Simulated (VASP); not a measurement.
# NaI (Fm-3m) in VASP: single point with PBE

Aim: the single point of NaI with PBE.

Everything below comes from runs of VASP 6.6.1. Logs are shortened: lines on timing, memory, paths and dates and some standing lists are left out, and cuts for length are marked.

**1. The cell of the first run**

It takes space group Fm-3m (No. 225, cubic). Conventional cell: a = 6.459 Å, b = 6.459 Å, c = 6.459 Å, α = 90.00°, β = 90.00°, γ = 90.00°. Na (site symmetry m-3m) has 6 I at 3.23 Å within 4.2 Å. Within 4.2 Å of I (site symmetry m-3m) lie 6 Na at 3.23 Å.

**2. Single point, PBE, non-collinear spin, zero start, spin-orbit coupling**

The input, INCAR:

```
  ALGO = Normal
  EDIFF = 1E-7
  ENCUT = 520
  GGA = PE
  GGA_COMPAT = F
  ISIF = 2
  ISMEAR = 0
  LASPH = T
  LCHARG = F
  LNONCOLLINEAR = T
  LORBIT = 11
  LORBMOM = T
  LREAL = F
  LSORBIT = T
  LWAVE = F
  MAGMOM = 0 0 0 0 0 0
  NBANDS = 26
  NELM = 150
  PREC = Accurate
  SIGMA = 0.01
```

The input, KPOINTS:

```
k-points
0
Gamma
  8 8 8
```

The input, POSCAR:

```
NaI
1.0
    0.0000000000      3.2297205588      3.2297205588
    3.2297205588      0.0000000000      3.2297205588
    3.2297205588      3.2297205588      0.0000000000
Na I
1 1
Direct
    0.0000000000      0.0000000000      0.0000000000
    0.5000000000      0.5000000000      0.5000000000
```

Potentials or basis: VASP PAW PBE potentials, release 64 (Na_pv, I).

Started as:

```bash
cat potpaw_PBE.64/Na_pv/POTCAR potpaw_PBE.64/I/POTCAR > POTCAR
mpirun -np 1 vasp_ncl > vasp.out
```

OUTCAR:

```text
EDIFF = 1E-7
   ENCUT = 520
   GGA = PE
   ISIF = 2
   ISMEAR = 0
   LASPH = T
   LNONCOLLINEAR = T
   LORBIT = 11
   LREAL = F
   LSORBIT = T
   NELM = 150
   PREC = Accurate

 ion  position               nearest neighbor table
   1  0.000  0.000  0.000-
   2  0.500  0.500  0.500-

  LATTYP: Found a face centered cubic cell.
 ALAT       =     6.4594411176

  Lattice vectors:

 A1 = (   0.0000000000,   3.2297205588,   3.2297205588)
 A2 = (   3.2297205588,   0.0000000000,   3.2297205588)
 A3 = (   3.2297205588,   3.2297205588,   0.0000000000)

Analysis of symmetry for initial positions (statically):
=====================================================================
 Subroutine PRICEL returns:
 Original cell was already a primitive cell.

 Routine SETGRP: Setting up the symmetry group for a
 face centered cubic supercell.

 Subroutine GETGRP returns: Found 48 space group operations
 (whereof 48 operations were pure point group operations)
 out of a pool of 48 trial point group operations.

The static configuration has the point symmetry O_h .

Analysis of symmetry for dynamics (positions and initial velocities):
=====================================================================
 Subroutine PRICEL returns:
 Original cell was already a primitive cell.

 Routine SETGRP: Setting up the symmetry group for a
 face centered cubic supercell.

 Subroutine GETGRP returns: Found 48 space group operations
 (whereof 48 operations were pure point group operations)
 out of a pool of 48 trial point group operations.

The dynamic configuration has the point symmetry O_h .

Analysis of structural, dynamic, and magnetic symmetry:
=====================================================================
 Subroutine PRICEL returns:
 Original cell was already a primitive cell.

 Routine SETGRP: Setting up the symmetry group for a
 face centered cubic supercell.

 Subroutine GETGRP returns: Found 48 space group operations
 (whereof 48 operations were pure point group operations)
 out of a pool of 48 trial point group operations.

The overall configuration has the point symmetry O_h .

 Subroutine INISYM returns: Found 48 space group operations
 (whereof 48 operations are pure point group operations),
 and found     1 'primitive' translations

----------------------------------------------------------------------------------------

                                     Primitive cell

  volume of cell :      67.3790

  direct lattice vectors                    reciprocal lattice vectors
     0.000000000  3.229720559  3.229720559    -0.154812155  0.154812155  0.154812155
     3.229720559  0.000000000  3.229720559     0.154812155 -0.154812155  0.154812155
     3.229720559  3.229720559  0.000000000     0.154812155  0.154812155 -0.154812155

  length of vectors
     4.567514617  4.567514617  4.567514617     0.268142518  0.268142518  0.268142518

  position of ions in fractional coordinates (direct lattice)
     0.000000000  0.000000000  0.000000000
     0.500000000  0.500000000  0.500000000

  ion indices of the primitive-cell ions
   primitive index   ion index
                 1           1
                 2           2

----------------------------------------------------------------------------------------

 KPOINTS: k-points

Automatic generation of k-mesh.
 Grid dimensions read from file:
 generate k-points for:    8    8    8

 Generating k-lattice:

  Cartesian coordinates                     Fractional coordinates (reciprocal lattice)
    -0.019351519  0.019351519  0.019351519     0.125000000  0.000000000  0.000000000
     0.019351519 -0.019351519  0.019351519     0.000000000  0.125000000  0.000000000
     0.019351519  0.019351519 -0.019351519     0.000000000  0.000000000  0.125000000

  Length of vectors
     0.033517815  0.033517815  0.033517815

  Shift w.r.t. Gamma in fractional coordinates (k-lattice)
     0.000000000  0.000000000  0.000000000

 Subroutine IBZKPT returns following result:
 ===========================================

 Found     29 irreducible k-points:

 Following reciprocal coordinates:
            Coordinates               Weight
  0.000000  0.000000  0.000000      1.000000
  0.125000  0.000000  0.000000      8.000000
  0.250000  0.000000  0.000000      8.000000
  0.375000  0.000000  0.000000      8.000000
  0.500000  0.000000  0.000000      4.000000
  0.125000  0.125000  0.000000      6.000000
[... 16 lines left out ...]
  0.500000  0.250000  0.125000     48.000000
 -0.375000  0.250000  0.125000     24.000000
 [... further k-points ...]
   k-points           NKPTS =     29   k-points in BZ     NKDIM =     29   number of bands    NBANDS=     26
   number of dos      NEDOS =    301   number of ions     NIONS =      2
   total plane-waves  NPLWV =  46656
[... 21 lines left out ...]
   ISIF   =      2    stress and relaxation
   ISYM   =      2    0-nonsym 1-usesym 2-fastsym
   POTIM  = 0.5000    time-step for ionic-motion
   TEBEG  =    0.0;   TEEND  =   0.0 temperature during run
   PSTRESS=    0.0 pullay stress
   NELECT =      14.0000    total number of electrons
   NUPDOWN=      -1.0000    fix difference up-down
   EMIN   =  10.00;   EMAX   =-10.00  energy-range for DOS
   EFERMI =   0.00;   METHOD = LEGACY
   ISMEAR =     0;   SIGMA  =   0.01  broadening in eV -4-tet -1-fermi 0-gaus
   EFERMI_NEDOS =   21; number of points for ismear=-14 and -15
   IALGO  =     38    algorithm
   IMIX   =      4    mixing-type and parameters
     AMIX     =   0.40;   BMIX     =  1.00
     AMIX_MAG =   1.60;   BMIX_MAG =  1.00
  volume/ion in A,a.u.               =      33.69       227.35
  Fermi-wavevector in a.u.,A,eV,Ry     =   0.969637  1.832348 12.792145  0.940196
  Thomas-Fermi vector in A             =   2.099706
   LORBIT       =     11    0 simple, 1 ext, 2 COOP (PROOUT), +10 PAW based schemes
   GGA     = PE    functional components
   LHFCALC =     F    Hartree Fock is set to
   AEXX    =    0.0000 exact exchange contribution
   IVDW    =     0    specifies the selected vdW correction
   LEPSILON=     F    determine dielectric tensor
   LRPA    =     F    only Hartree local field effects (RPA)
 Gauss-broadening in eV      SIGMA  =   0.01
  energy-cutoff  :      520.00
  volume of cell :       67.38
 maximum number of plane-waves:      3678
 NGX is ok and might be reduce to    36

 number of electron      13.9999994 magnetization       0.0000000      0.0000000      0.0000000

 number of electron      13.9999994 magnetization      -0.0000000     -0.0000000     -0.0000000

 Free energy of the ion-electron system (eV)
  ---------------------------------------------------
  ext. energy  EPLUGINS =         0.00000000
  ---------------------------------------------------
  free energy    TOTEN  =        -5.50678545 eV

  energy without entropy =       -5.50678545  energy(sigma->0) =       -5.50678545

 E-fermi :   1.2929     XC(G=0):  -7.7319

 val. band max:        1.1828039145   @ k =   0.0000   0.0000   0.0000
 cond. band min:       4.5046879501   @ k =   0.0000   0.0000   0.0000
 fundamental gap:      3.3218840356
 Fermi energy:         1.2929368585

 k-point     1 :       0.0000    0.0000    0.0000
  band No.  band energies     occupation
      1     -21.6979      1.00000
      2     -21.6979      1.00000
      3     -21.5195      1.00000
      4     -21.5195      1.00000
      5     -21.5195      1.00000
      6     -21.5195      1.00000
[... 685 lines left out ...]
     25      12.3191      0.00000
     26      12.3191      0.00000

 [... further k-points ...]

------------------------ aborting loop because EDIFF is reached ----------------------------------------

  FORCE on cell =-STRESS in cart. coord.  units (eV):
  Direction    XX          YY          ZZ          XY          YZ          ZX
  --------------------------------------------------------------------------------------
  -------------------------------------------------------------------------------------
  Total        0.2390700      0.2390700      0.2390700      0.0000000      0.0000000      0.0000000
  in kB        5.6847424      5.6847424      5.6847424      0.0000000      0.0000000      0.0000000
  external PRESSURE =       5.6847424 kB  Pullay stress =       0.0000000 kB

 VOLUME and BASIS-vectors are now :
 -----------------------------------------------------------------------------
  energy-cutoff  :      520.00
  volume of cell :       67.38
      direct lattice vectors                 reciprocal lattice vectors
     0.000000000  3.229720559  3.229720559    -0.154812155  0.154812155  0.154812155
     3.229720559  0.000000000  3.229720559     0.154812155 -0.154812155  0.154812155
     3.229720559  3.229720559  0.000000000     0.154812155  0.154812155 -0.154812155

 POSITION                                       TOTAL-FORCE (eV/Angst)
 -----------------------------------------------------------------------------------
      0.00000      0.00000      0.00000         0.000000      0.000000      0.000000
      3.22972      3.22972      3.22972         0.000000      0.000000      0.000000
 -----------------------------------------------------------------------------------
    total drift:                                0.000000      0.000000      0.000000

  FREE ENERGIE OF THE ION-ELECTRON SYSTEM (eV)
  ---------------------------------------------------
  free  energy   TOTEN  =        -5.5067854458 eV

  energy  without entropy=       -5.5067854458  energy(sigma->0) =       -5.50678545

 orbital moment (x)

 # of ion     p       d       tot
 ----------------------------------------
  1        -0.000   0.000  -0.000
  2         0.000  -0.000  -0.000
 ----------------------------------------
           -0.000  -0.000  -0.000

 orbital moment (y)

 # of ion     p       d       tot
 ----------------------------------------
  1         0.000   0.000   0.000
  2         0.000   0.000   0.000
 ----------------------------------------
            0.000   0.000   0.000

 orbital moment (z)

 # of ion     p       d       tot
 ----------------------------------------
  1         0.000   0.000   0.000
  2         0.000   0.000   0.000
 ----------------------------------------
            0.000   0.000   0.000

 Spin-Orbit-Coupling matrix elements

 Ion:    1  E_soc:     -0.0007848
 l=   1
     0.0000000    -0.0001308    -0.0001308
    -0.0001308     0.0000000    -0.0001308
    -0.0001308    -0.0001308     0.0000000
 l=   2
     0.0000000     0.0000000     0.0000000     0.0000000     0.0000000
     0.0000000     0.0000000     0.0000000     0.0000000     0.0000000
     0.0000000     0.0000000     0.0000000     0.0000000     0.0000000
     0.0000000     0.0000000     0.0000000     0.0000000     0.0000000
     0.0000000     0.0000000     0.0000000     0.0000000     0.0000000
 l=   3
     0.0000000     0.0000000     0.0000000     0.0000000     0.0000000     0.0000000     0.0000000
     0.0000000     0.0000000     0.0000000     0.0000000     0.0000000     0.0000000     0.0000000
     0.0000000     0.0000000     0.0000000     0.0000000     0.0000000     0.0000000     0.0000000
     0.0000000     0.0000000     0.0000000     0.0000000     0.0000000     0.0000000     0.0000000
     0.0000000     0.0000000     0.0000000     0.0000000     0.0000000     0.0000000     0.0000000
     0.0000000     0.0000000     0.0000000     0.0000000     0.0000000     0.0000000     0.0000000
     0.0000000     0.0000000     0.0000000     0.0000000     0.0000000     0.0000000     0.0000000

 Ion:    2  E_soc:     -0.2476639
 l=   1
     0.0000000    -0.0412662    -0.0412662
    -0.0412662     0.0000000    -0.0412662
    -0.0412662    -0.0412662     0.0000000
 l=   2
     0.0000000    -0.0000023     0.0000000    -0.0000023    -0.0000088
    -0.0000023     0.0000000    -0.0000066    -0.0000023    -0.0000022
     0.0000000    -0.0000066     0.0000000    -0.0000066     0.0000000
    -0.0000023    -0.0000023    -0.0000066     0.0000000    -0.0000022
    -0.0000088    -0.0000022     0.0000000    -0.0000022     0.0000000
 l=   3
     0.0000000     0.0000000     0.0000000     0.0000000     0.0000000     0.0000000     0.0000000
     0.0000000     0.0000000     0.0000000     0.0000000     0.0000000     0.0000000     0.0000000
     0.0000000     0.0000000     0.0000000     0.0000000     0.0000000     0.0000000     0.0000000
     0.0000000     0.0000000     0.0000000     0.0000000     0.0000000     0.0000000     0.0000000
     0.0000000     0.0000000     0.0000000     0.0000000     0.0000000     0.0000000     0.0000000
     0.0000000     0.0000000     0.0000000     0.0000000     0.0000000     0.0000000     0.0000000
     0.0000000     0.0000000     0.0000000     0.0000000     0.0000000     0.0000000     0.0000000

 total charge

# of ion       s       p       d       tot
------------------------------------------
    1        0.043   5.972   0.000   6.015
    2        1.494   2.854   0.003   4.351
--------------------------------------------------
tot          1.537   8.827   0.003  10.366

 magnetization (x)

# of ion       s       p       d       tot
------------------------------------------
    1        0.000   0.000   0.000   0.000
    2       -0.000   0.000   0.000  -0.000
--------------------------------------------------
tot         -0.000   0.000   0.000  -0.000

 magnetization (y)

# of ion       s       p       d       tot
------------------------------------------
    1        0.000   0.000   0.000   0.000
    2       -0.000   0.000   0.000  -0.000
--------------------------------------------------
tot         -0.000   0.000   0.000  -0.000

 magnetization (z)

# of ion       s       p       d       tot
------------------------------------------
    1        0.000  -0.000   0.000   0.000
    2        0.000   0.000   0.000   0.000
--------------------------------------------------
tot          0.000  -0.000   0.000   0.000
```

Wall time 3.2 min (1 thread of Intel Xeon 8259CL, shared host); peak memory 0.42 GiB.

What came out:

| Property | Result |
| --- | --- |
| Free energy | -5.5068 eV |
| Pressure | 0.6 GPa |
| Net moment | 0.00 μB per cell |
| Valence electrons inside the program's atomic spheres | Na 6.01; I 4.35 |

Moments on the atoms (μB; x, y, z):
```
Na  0.00 0.00 0.00
I   0.00 0.00 0.00
```
